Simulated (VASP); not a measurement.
# BaBe3 (I4/mmm) in VASP: notebook, part 2 of 2

VASP 6.6.1. The steps go on from the part before.

## Step 3: Relaxation of cell and atoms, PBE

INCAR reads:

```
SYSTEM = BaBe3
PREC = Accurate
ENCUT = 600
EDIFF = 1E-7
ISMEAR = 0
SIGMA = 0.1
LREAL = .FALSE.
LASPH = .TRUE.
NELM = 120
ALGO = Normal
ISIF = 3
LWAVE = .FALSE.
LCHARG = .FALSE.
GGA = PE
IBRION = 2
NSW = 90
EDIFFG = -0.04
GGA_COMPAT = .FALSE.
NELMIN = 4
```

KPOINTS reads:

```
Automatic mesh
0
G
  6 6 6
  0 0 0
```

POSCAR reads:

```
BaBe3
1.0
   -1.8935625827      1.8935625827      4.2297761588
    1.8935625827     -1.8935625827      4.2297761588
    1.8935625827      1.8935625827     -4.2297761588
Ba Be
1 3
Direct
    0.0000000000      0.0000000000      0.0000000000
    0.5000000000      0.5000000000      0.0000000000
    0.2500000000      0.7500000000      0.5000000000
    0.7500000000      0.2500000000      0.5000000000
```

Potentials or basis: VASP PAW PBE potentials, release 64 (Ba_sv, Be).

Launch:

```sh
$ cat potpaw_PBE.64/Ba_sv/POTCAR potpaw_PBE.64/Be/POTCAR > POTCAR
$ mpirun -np 1 vasp_std > vasp.out
```

OUTCAR:

```text
SYSTEM = BaBe3
   PREC = Accurate
   ENCUT = 600
   EDIFF = 1E-7
   ISMEAR = 0
   LREAL = .FALSE.
   LASPH = .TRUE.
   NELM = 120
   ISIF = 3
   GGA = PE
   IBRION = 2
   NSW = 90
   EDIFFG = -0.04
   NELMIN = 4

 ion  position               nearest neighbor table
   1  0.000  0.000  0.000-   2 2.68   2 2.68   2 2.68   2 2.68   4 2.84   3 2.84   4 2.84   3 2.84
                             4 2.84   4 2.84   3 2.84   3 2.84
   2  0.500  0.500  0.000-   1 2.68   1 2.68   1 2.68   1 2.68
   3  0.250  0.750  0.500-   1 2.84   1 2.84   1 2.84   1 2.84
   4  0.750  0.250  0.500-   1 2.84   1 2.84   1 2.84   1 2.84

  LATTYP: Found a body centered tetragonal cell.
 ALAT       =     3.7871251654
 C/A-ratio  =     2.2337662338

  Lattice vectors:

 A1 = (  -1.8935625827,   1.8935625827,   4.2297761588)
 A2 = (   1.8935625827,  -1.8935625827,   4.2297761588)
 A3 = (   1.8935625827,   1.8935625827,  -4.2297761588)

Analysis of symmetry for initial positions (statically):
=====================================================================
 Subroutine PRICEL returns:
 Original cell was already a primitive cell.

 Routine SETGRP: Setting up the symmetry group for a
 body centered tetragonal supercell.

 Subroutine GETGRP returns: Found 16 space group operations
 (whereof 16 operations were pure point group operations)
 out of a pool of 16 trial point group operations.

The static configuration has the point symmetry D_4h.

Analysis of symmetry for dynamics (positions and initial velocities):
=====================================================================
 Subroutine PRICEL returns:
 Original cell was already a primitive cell.

 Routine SETGRP: Setting up the symmetry group for a
 body centered tetragonal supercell.

 Subroutine GETGRP returns: Found 16 space group operations
 (whereof 16 operations were pure point group operations)
 out of a pool of 16 trial point group operations.

The dynamic configuration has the point symmetry D_4h.

 Subroutine INISYM returns: Found 16 space group operations
 (whereof 16 operations are pure point group operations),
 and found     1 'primitive' translations

----------------------------------------------------------------------------------------

[... 109 lines left out ...]
   EMIN   =  10.00;   EMAX   =-10.00  energy-range for DOS
   EFERMI =   0.00;   METHOD = LEGACY
   ISMEAR =     0;   SIGMA  =   0.10  broadening in eV -4-tet -1-fermi 0-gaus
   EFERMI_NEDOS =   21; number of points for ismear=-14 and -15
   IALGO  =     38    algorithm
   IMIX   =      4    mixing-type and parameters
     AMIX     =   0.40;   BMIX     =  1.00
     AMIX_MAG =   1.60;   BMIX_MAG =  1.00
  volume/ion in A,a.u.               =      15.17       102.35
  Fermi-wavevector in a.u.,A,eV,Ry     =   1.049871  1.983968 14.996737  1.102229
  Thomas-Fermi vector in A             =   2.184851
   LORBIT       =      0    0 simple, 1 ext, 2 COOP (PROOUT), +10 PAW based schemes
   GGA     = PE    functional components
   LHFCALC =     F    Hartree Fock is set to
   AEXX    =    0.0000 exact exchange contribution
   IVDW    =     0    specifies the selected vdW correction
   LEPSILON=     F    determine dielectric tensor
   LRPA    =     F    only Hartree local field effects (RPA)
 conjugate gradient relaxation of ions
 non-spin polarized calculation
 Gauss-broadening in eV      SIGMA  =   0.10
  energy-cutoff  :      600.00
  volume of cell :       60.66
 maximum number of plane-waves:      2056
   NGX = 19   NGY = 19   NGZ = 19

--------------------------------------- Ionic step        1  -------------------------------------------

 number of electron      15.9999999 magnetization

 Free energy of the ion-electron system (eV)
  ---------------------------------------------------
  ext. energy  EPLUGINS =         0.00000000
  ---------------------------------------------------
  free energy    TOTEN  =        -7.16113056 eV

  energy without entropy =       -7.14764089  energy(sigma->0) =       -7.15438572

 E-fermi :   4.5401     XC(G=0): -10.0571

 val. band max:        4.5128449734   @ k =   0.5000   0.5000   0.1667
 cond. band min:       4.5448222143   @ k =  -0.3333   0.3333   0.3333
 fundamental gap:      0.0319772410
 Fermi energy:         4.5401292614
[... 827 lines left out ...]
      1     -24.3409      2.00000
      2      -9.9527      2.00000
      3      -9.7469      2.00000
      4      -9.6636      2.00000
      5      -2.2453      2.00000
      6       0.5511      2.00000
      7       1.2028      2.00000
      8       2.2630      1.99729
      9       2.7982      0.00000
     10       4.3945      0.00000
     11       4.8838      0.00000
     12       6.0677      0.00000

 [... further k-points ...]

[... ionic steps 4 to 7 ...]

--------------------------------------- Ionic step        8  -------------------------------------------

 number of electron      16.0000000 magnetization

------------------------ aborting loop because EDIFF is reached ----------------------------------------
[... 71 lines left out ...]
--------------------------------------- Ionic step       10  -------------------------------------------

 number of electron      15.9999999 magnetization

 Free energy of the ion-electron system (eV)
  ---------------------------------------------------
  ext. energy  EPLUGINS =         0.00000000
  ---------------------------------------------------
  free energy    TOTEN  =        -9.21057830 eV

  energy without entropy =       -9.19833307  energy(sigma->0) =       -9.20445568

 E-fermi :   2.8038     XC(G=0):  -9.2864

 val. band max:        2.7759038372   @ k =  -0.1667  -0.1667   0.1667
 cond. band min:       2.8278046567   @ k =  -0.1667   0.1667   0.1667
 fundamental gap:      0.0519008195
 Fermi energy:         2.8037926364
[... 391 lines left out ...]
  FREE ENERGIE OF THE ION-ELECTRON SYSTEM (eV)
  ---------------------------------------------------
  free  energy   TOTEN  =        -9.2105782953 eV

  energy  without entropy=       -9.1983330655  energy(sigma->0) =       -9.20445568

 reached required accuracy - stopping structural energy minimisation
```

OSZICAR:

```text
N       E                     dE             d eps       ncg     rms          rms(c)
DAV:   1     0.704525821555E+02    0.70453E+02   -0.75280E+03   720   0.131E+03
DAV:   2    -0.283057188256E+01   -0.73283E+02   -0.68885E+02   928   0.211E+02
DAV:   3    -0.723756906406E+01   -0.44070E+01   -0.42089E+01  1000   0.545E+01
DAV:   4    -0.736845227734E+01   -0.13088E+00   -0.12983E+00   896   0.957E+00
[... 115 lines left out ...]
DAV:   8    -0.921057964040E+01   -0.43891E-04   -0.92256E-05   812   0.828E-02    0.659E-03
DAV:   9    -0.921057858692E+01    0.10535E-05   -0.33995E-06   888   0.160E-02    0.244E-03
DAV:  10    -0.921057805232E+01    0.53460E-06   -0.14152E-06   848   0.717E-03    0.174E-03
DAV:  11    -0.921057831092E+01   -0.25860E-06   -0.65416E-08   524   0.275E-03    0.483E-04
DAV:  12    -0.921057829526E+01    0.15655E-07   -0.92422E-09   396   0.841E-04
  10 F= -.92105783E+01 E0= -.92044557E+01  d E =-.178173E-01
```

CONTCAR:

```text
BaBe3
   1.00000000000000
    -2.3739763019329234    2.3739763019329234    3.3335823094751751
     2.3739763019329234   -2.3739763019329234    3.3335823094751751
     2.3739763019329234    2.3739763019329234   -3.3335823094751751
  Ba              Be
     1     3
Direct
     0.0000000000000000    0.0000000000000000    0.0000000000000000
     0.5000000000000000    0.5000000000000000    0.0000000000000000
     0.2500000000000000    0.7500000000000000    0.5000000000000000
     0.7500000000000000    0.2500000000000000    0.5000000000000000

  0.00000000E+00  0.00000000E+00  0.00000000E+00
  0.00000000E+00  0.00000000E+00  0.00000000E+00
  0.00000000E+00  0.00000000E+00  0.00000000E+00
  0.00000000E+00  0.00000000E+00  0.00000000E+00
```

Run time: 8.1 min. Hardware: 1 thread of Intel Xeon (Emerald Rapids), shared host; peak memory 0.26 GiB.

What came out:

- Free energy: -9.2106 eV
- Relaxed volume: 18.79 Å³/atom
- Relaxed cell: a = 4.731 Å, b = 4.731 Å, c = 4.731 Å, α = 119.77°, β = 119.77°, γ = 90.41°
- Space group after relaxing (to 0.1 Å): Fm-3m (No. 225)
- Energy gained by relaxing: 512.4 meV/atom
- Ionic steps: 10
- Pressure after relaxing: 0.2 GPa
- Band gap on the k mesh: zero (bands 8 and 9 overlap by 0.42 eV)

Stress tensor (GPa, compression positive):
```
0.16 0.00 0.00
0.00 0.16 0.00
0.00 0.00 0.33
```

Step by step:
```tsv
step	energy change (eV)	largest force (eV/Å)	pressure (GPa)	volume (Å³)
1	0.0000	0.0000	14.34	60.66
2	-1.0366	0.0000	2.96	73.22
3	-1.2902	0.0000	-2.54	84.29
4	-1.2928	0.0000	-2.94	85.61
5	-1.6772	0.0000	-3.21	83.89
6	-1.9136	0.0000	0.55	75.04
7	-2.0251	0.0000	-1.94	79.46
8	-2.0293	0.0000	-1.78	79.10
9	-2.0316	0.0000	-1.64	78.80
10	-2.0494	0.0000	0.21	75.15
```

Final structure:
```cif
data_structure
_symmetry_space_group_name_H-M 'P 1'
_symmetry_Int_Tables_number 1
_cell_length_a 4.7312
_cell_length_b 4.7312
_cell_length_c 4.7312
_cell_angle_alpha 119.766
_cell_angle_beta 119.766
_cell_angle_gamma 90.406
_cell_volume 75.15
loop_
_atom_site_label
_atom_site_type_symbol
_atom_site_fract_x
_atom_site_fract_y
_atom_site_fract_z
_atom_site_occupancy
Ba1 Ba 0.00000 0.00000 0.00000 1
Be1 Be 0.50000 0.50000 0.00000 1
Be2 Be 0.25000 0.75000 0.50000 1
Be3 Be 0.75000 0.25000 0.50000 1
```

Levels at points of the mesh, in eV from the Fermi level:
| k point | band 5 | band 6 | band 7 | band 8 | band 9 | band 10 | band 11 | band 12 |
| --- | --- | --- | --- | --- | --- | --- | --- | --- |
| (0.00, 0.00, 0.00) | -5.69 | -0.62 | -0.62 | -0.62 | 1.63 | 1.86 | 1.86 | 1.93 |
| (0.50, 0.00, 0.00) | -3.75 | -2.59 | -0.89 | -0.86 | 1.47 | 2.79 | 2.99 | 3.00 |
| (0.50, 0.50, 0.00) | -3.63 | -2.16 | -1.67 | 0.22 | 0.27 | 3.25 | 3.35 | 3.37 |
| (0.50, 0.50, 0.50) | -3.63 | -2.20 | -1.62 | 0.23 | 0.23 | 3.28 | 3.28 | 3.31 |

Caveat: the volume moved by over 15 % at a fixed basis, so the end points are rough; spin-orbit coupling is left out, which moves the levels of the heavy elements.

The gap in the log of VASP goes by the Fermi energy; the results here count the filled bands.